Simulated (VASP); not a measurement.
# BaF2 (Fm-3m) in VASP: notebook

BaF2 is run at these levels: r2SCAN; tasks: electric field gradients, phonons.

All numbers are computed with VASP 6.6.1; they aren't measurements. Logs are shortened: lines on timing, memory, paths and dates and some standing lists are left out, and cuts for length are marked.

## (1) The cell of the first run

The structure is cubic, space group Fm-3m (No. 225). Conventional cell: a = 6.195 Å, b = 6.195 Å, c = 6.195 Å, α = 90.00°, β = 90.00°, γ = 90.00°. Ba (site symmetry m-3m) has 8 F at 2.68 Å within 3.5 Å. F (site symmetry -43m) has 4 Ba at 2.68 Å and 6 F at 3.10 Å within 3.5 Å.

## (2) Electric field gradients, r2SCAN

File POSCAR:

```
BaF2
1.0
    0.0000000000      3.0973169615      3.0973169615
    3.0973169615      0.0000000000      3.0973169615
    3.0973169615      3.0973169615      0.0000000000
Ba F
1 2
Direct
    0.0000000000      0.0000000000      0.0000000000
    0.2500000000      0.2500000000      0.2500000000
    0.7500000000      0.7500000000      0.7500000000
```

File INCAR.step1:

```
SYSTEM = BaF2
ALGO = Normal ; EDIFF = 1E-5
ENCUT = 580 ; GGA = PE
GGA_COMPAT = .False. ; ISMEAR = 0
LASPH = .True. ; LCHARG = .False.
LREAL = .False. ; LWAVE = .True.
NBANDS = 19 ; NELM = 120
PREC = Accurate ; SIGMA = 0.05
```

File INCAR.step2:

```
SYSTEM = BaF2
ALGO = Normal ; EDIFF = 1E-8
ENCUT = 580 ; GGA_COMPAT = .False.
ISIF = 2 ; ISMEAR = 0
ISTART = 1 ; LASPH = .True.
LCHARG = .False. ; LEFG = .True.
LMIXTAU = .True. ; LREAL = .False.
LWAVE = .False. ; METAGGA = R2SCAN
NBANDS = 19 ; NELM = 120
PREC = Accurate ; SIGMA = 0.05
```

File KPOINTS:

```
k-points
0
Gamma
  6 6 6
  0 0 0
```

Potentials or basis: VASP PAW PBE potentials, release 64 (Ba_sv, F).

Launch:

```
$ cat potpaw_PBE.64/Ba_sv/POTCAR potpaw_PBE.64/F/POTCAR > POTCAR
$ cp INCAR.step1 INCAR
$ mpirun -np 1 vasp_std > vasp.out
$ cp INCAR.step2 INCAR
$ mpirun -np 1 vasp_std > vasp.out
```

OUTCAR:

```text
SYSTEM = BaF2
   EDIFF = 1E-8
   ENCUT = 580
   ISIF = 2
   ISMEAR = 0
   ISTART = 1
   LASPH = .True.
   LREAL = .False.
   METAGGA = R2SCAN
   NELM = 120
   PREC = Accurate

 ion  position               nearest neighbor table
   1  0.000  0.000  0.000-   3 2.68   3 2.68   3 2.68   2 2.68   3 2.68   2 2.68   2 2.68   2 2.68

   2  0.250  0.250  0.250-   1 2.68   1 2.68   1 2.68   1 2.68
   3  0.750  0.750  0.750-   1 2.68   1 2.68   1 2.68   1 2.68

  LATTYP: Found a face centered cubic cell.
 ALAT       =     6.1946339230

  Lattice vectors:

 A1 = (   0.0000000000,   3.0973169615,   3.0973169615)
 A2 = (   3.0973169615,   0.0000000000,   3.0973169615)
 A3 = (   3.0973169615,   3.0973169615,   0.0000000000)

Analysis of symmetry for initial positions (statically):
=====================================================================
 Subroutine PRICEL returns:
 Original cell was already a primitive cell.

 Routine SETGRP: Setting up the symmetry group for a
 face centered cubic supercell.

 Subroutine GETGRP returns: Found 48 space group operations
 (whereof 48 operations were pure point group operations)
 out of a pool of 48 trial point group operations.

The static configuration has the point symmetry O_h .

Analysis of symmetry for dynamics (positions and initial velocities):
=====================================================================
 Subroutine PRICEL returns:
 Original cell was already a primitive cell.

 Routine SETGRP: Setting up the symmetry group for a
 face centered cubic supercell.

 Subroutine GETGRP returns: Found 48 space group operations
 (whereof 48 operations were pure point group operations)
 out of a pool of 48 trial point group operations.

The dynamic configuration has the point symmetry O_h .

 Subroutine INISYM returns: Found 48 space group operations
 (whereof 48 operations are pure point group operations),
 and found     1 'primitive' translations

----------------------------------------------------------------------------------------

                                     Primitive cell

  volume of cell :      59.4274

  direct lattice vectors                    reciprocal lattice vectors
     0.000000000  3.097316961  3.097316961    -0.161430040  0.161430040  0.161430040
     3.097316961  0.000000000  3.097316961     0.161430040 -0.161430040  0.161430040
     3.097316961  3.097316961  0.000000000     0.161430040  0.161430040 -0.161430040

  length of vectors
     4.380267654  4.380267654  4.380267654     0.279605031  0.279605031  0.279605031

  position of ions in fractional coordinates (direct lattice)
     0.000000000  0.000000000  0.000000000
     0.250000000  0.250000000  0.250000000
     0.750000000  0.750000000  0.750000000

  ion indices of the primitive-cell ions
   primitive index   ion index
                 1           1
                 2           2
                 3           3

----------------------------------------------------------------------------------------

 KPOINTS: k-points

Automatic generation of k-mesh.
 Grid dimensions read from file:
 generate k-points for:    6    6    6

 Generating k-lattice:

  Cartesian coordinates                     Fractional coordinates (reciprocal lattice)
    -0.026905007  0.026905007  0.026905007     0.166666667  0.000000000  0.000000000
     0.026905007 -0.026905007  0.026905007     0.000000000  0.166666667  0.000000000
     0.026905007  0.026905007 -0.026905007     0.000000000  0.000000000  0.166666667

  Length of vectors
     0.046600838  0.046600838  0.046600838

  Shift w.r.t. Gamma in fractional coordinates (k-lattice)
     0.000000000  0.000000000  0.000000000

 Subroutine IBZKPT returns following result:
 ===========================================

 Found     16 irreducible k-points:

 Following reciprocal coordinates:
            Coordinates               Weight
  0.000000  0.000000  0.000000      1.000000
  0.166667  0.000000  0.000000      8.000000
  0.333333  0.000000  0.000000      8.000000
  0.500000  0.000000  0.000000      4.000000
  0.166667  0.166667  0.000000      6.000000
  0.333333  0.166667  0.000000     24.000000
[... 8 lines left out ...]
 -0.333333  0.333333  0.166667     24.000000
 -0.333333  0.500000  0.166667     12.000000
   k-points           NKPTS =     16   k-points in BZ     NKDIM =     16   number of bands    NBANDS=     19
   number of dos      NEDOS =    301   number of ions     NIONS =      3
   total plane-waves  NPLWV =  46656
   dimension x,y,z NGX =    36 NGY =   36 NGZ =   36
   dimension x,y,z NGXF=    72 NGYF=   72 NGZF=   72
   ions per type =               1   2
   NGX,Y,Z   is equivalent  to a cutoff of  13.66, 13.66, 13.66 a.u.
   NGXF,Y,Z  is equivalent  to a cutoff of  27.33, 27.33, 27.33 a.u.
 SYSTEM =  BaF2
   PREC   = accura    normal or accurate (medium, high low for compatibility)
   ISTART =      1    job   : 0-new  1-cont  2-samecut
   ICHARG =      0    charge: 1-file 2-atom 10-const
   ISPIN  =      1    spin polarized calculation?
   LNONCOLLINEAR =      F non collinear calculations
   LSORBIT =      F    spin-orbit coupling
   LASPH  =      T    aspherical Exc in radial PAW
   ENCUT  =  580.0 eV  42.63 Ry    6.53 a.u.   8.60  8.60  8.60*2*pi/ulx,y,z
   NELM   =    120;   NELMIN=  2; NELMDL=  0     # of ELM steps
   EDIFF  = 0.1E-07   stopping-criterion for ELM
   LREAL  =      F    real-space projection
   EDIFFG = 0.1E-06   stopping-criterion for IOM
   NSW    =      0    number of steps for IOM
   IBRION =     -1    ionic relax: 0-MD 1-quasi-New 2-CG
   NFREE  =      0    steps in history (QN), initial steepest desc. (CG)
   ISIF   =      2    stress and relaxation
   ISYM   =      2    0-nonsym 1-usesym 2-fastsym
   POTIM  = 0.5000    time-step for ionic-motion
   TEBEG  =    0.0;   TEEND  =   0.0 temperature during run
   PSTRESS=    0.0 pullay stress
   NELECT =      24.0000    total number of electrons
   NUPDOWN=      -1.0000    fix difference up-down
   EMIN   =  10.00;   EMAX   =-10.00  energy-range for DOS
   EFERMI =   0.00;   METHOD = LEGACY
   ISMEAR =     0;   SIGMA  =   0.05  broadening in eV -4-tet -1-fermi 0-gaus
   EFERMI_NEDOS =   21; number of points for ismear=-14 and -15
   IALGO  =     38    algorithm
   IMIX   =      4    mixing-type and parameters
     AMIX     =   0.40;   BMIX     =  1.00
     AMIX_MAG =   1.60;   BMIX_MAG =  1.00
  volume/ion in A,a.u.               =      19.81       133.68
  Fermi-wavevector in a.u.,A,eV,Ry     =   1.210086  2.286731 19.923124  1.464308
  Thomas-Fermi vector in A             =   2.345644
   LORBIT       =      0    0 simple, 1 ext, 2 COOP (PROOUT), +10 PAW based schemes
   METAGGA = R2SCAN    functional components
   LHFCALC =     F    Hartree Fock is set to
   AEXX    =    0.0000 exact exchange contribution
   IVDW    =     0    specifies the selected vdW correction
   LEPSILON=     F    determine dielectric tensor
   LRPA    =     F    only Hartree local field effects (RPA)
 non-spin polarized calculation
 Gauss-broadening in eV      SIGMA  =   0.05
  energy-cutoff  :      580.00
  volume of cell :       59.43
 maximum number of plane-waves:      1896
 NGX is ok and might be reduce to    36

 number of electron      24.0000001 magnetization

 Free energy of the ion-electron system (eV)
  ---------------------------------------------------
  ext. energy  EPLUGINS =         0.00000000
  ---------------------------------------------------
  free energy    TOTEN  =       -45.06350587 eV

  energy without entropy =      -45.06350587  energy(sigma->0) =      -45.06350587

 E-fermi :  -2.3162     XC(G=0):  -9.2555

 val. band max:       -2.5946443411   @ k =  -0.1667   0.1667   0.0000
 cond. band min:       4.7610103879   @ k =   0.0000   0.0000   0.0000
 fundamental gap:      7.3556547290
 Fermi energy:        -2.3162262371

 k-point     1 :       0.0000    0.0000    0.0000
  band No.  band energies     occupation
      1     -26.2169      2.00000
      2     -22.6735      2.00000
      3     -22.5344      2.00000
      4     -10.5581      2.00000
      5     -10.5581      2.00000
      6     -10.5581      2.00000
[... 11 lines left out ...]
     18       9.7059      0.00000
     19      13.6157      0.00000
[... 313 lines left out ...]
      3     -22.8395      2.00000
      4     -10.9733      2.00000
      5     -10.8198      2.00000
      6     -10.5385      2.00000
[... 11 lines left out ...]
     18      12.7785      0.00000
     19      13.0532      0.00000

------------------------ aborting loop because EDIFF is reached ----------------------------------------

  FORCE on cell =-STRESS in cart. coord.  units (eV):
  Direction    XX          YY          ZZ          XY          YZ          ZX
  --------------------------------------------------------------------------------------
  -------------------------------------------------------------------------------------
  Total        0.3623318      0.3623318      0.3623318     -0.0000000      0.0000000      0.0000000
  in kB        9.7685505      9.7685505      9.7685505     -0.0000000      0.0000000      0.0000000
  external PRESSURE =       9.7685505 kB  Pullay stress =       0.0000000 kB

 VOLUME and BASIS-vectors are now :
 -----------------------------------------------------------------------------
  energy-cutoff  :      580.00
  volume of cell :       59.43
      direct lattice vectors                 reciprocal lattice vectors
     0.000000000  3.097316961  3.097316961    -0.161430040  0.161430040  0.161430040
     3.097316961  0.000000000  3.097316961     0.161430040 -0.161430040  0.161430040
     3.097316961  3.097316961  0.000000000     0.161430040  0.161430040 -0.161430040

 POSITION                                       TOTAL-FORCE (eV/Angst)
 -----------------------------------------------------------------------------------
      0.00000      0.00000      0.00000         0.000000      0.000000     -0.000000
      1.54866      1.54866      1.54866         0.000000     -0.000000      0.000000
      4.64598      4.64598      4.64598        -0.000000      0.000000     -0.000000
 -----------------------------------------------------------------------------------
    total drift:                                0.000000      0.000000      0.000000

  FREE ENERGIE OF THE ION-ELECTRON SYSTEM (eV)
  ---------------------------------------------------
  free  energy   TOTEN  =       -45.0635058695 eV

  energy  without entropy=      -45.0635058695  energy(sigma->0) =      -45.06350587

 Electric field gradients (V/A^2)
---------------------------------------------------------------------
 ion       V_xx      V_yy      V_zz      V_xy      V_xz      V_yz
---------------------------------------------------------------------
   1       0.000    -0.000     0.000     0.000     0.000     0.000
   2       0.000    -0.000     0.000    -0.004    -0.004    -0.004
   3       0.000    -0.000     0.000    -0.004    -0.004    -0.004
---------------------------------------------------------------------

 Electric field gradients after diagonalization (V/A^2)
 (convention: |V_zz| > |V_xx| > |V_yy|)
----------------------------------------------------------------------
 ion       V_xx      V_yy      V_zz     asymmetry (V_yy - V_xx)/ V_zz
----------------------------------------------------------------------
   1      -0.000    -0.000     0.000       0.000
   2       0.004     0.004    -0.007       0.000
   3       0.004     0.004    -0.007       0.000
----------------------------------------------------------------------

           NMR quadrupolar parameters

 Cq : quadrupolar parameter    Cq=e*Q*V_zz/h
 eta: asymmetry parameters     (V_yy - V_xx)/ V_zz
 Q  : nuclear electric quadrupole moment in mb (millibarn)
----------------------------------------------------------------------
 ion       Cq(MHz)       eta       Q (mb)
----------------------------------------------------------------------
   1       0.000       0.000       1.000
   2      -0.000       0.000       1.000
   3      -0.000       0.000       1.000
----------------------------------------------------------------------
```

Run time: 3.2 min. Hardware: 1 thread of Oxide Virtual Turin-like, shared host; peak memory 0.19 GiB.

Results:

| Item | Value |
| --- | --- |
| Free energy | -45.0635 eV |
| Pressure | 1.0 GPa |
| Band gap on the k mesh | 7.36 eV (least direct gap 7.42 eV) |
| Largest electric field gradient by atom | under 0.05 V/Å² on every atom |

Caveat: the PAW data sets were made with another functional, which shifts forces and pressure a little; spin-orbit coupling is left out, which moves the levels of the heavy elements. A k mesh can miss the band edges.

(Part 1 of 2 ends here.)
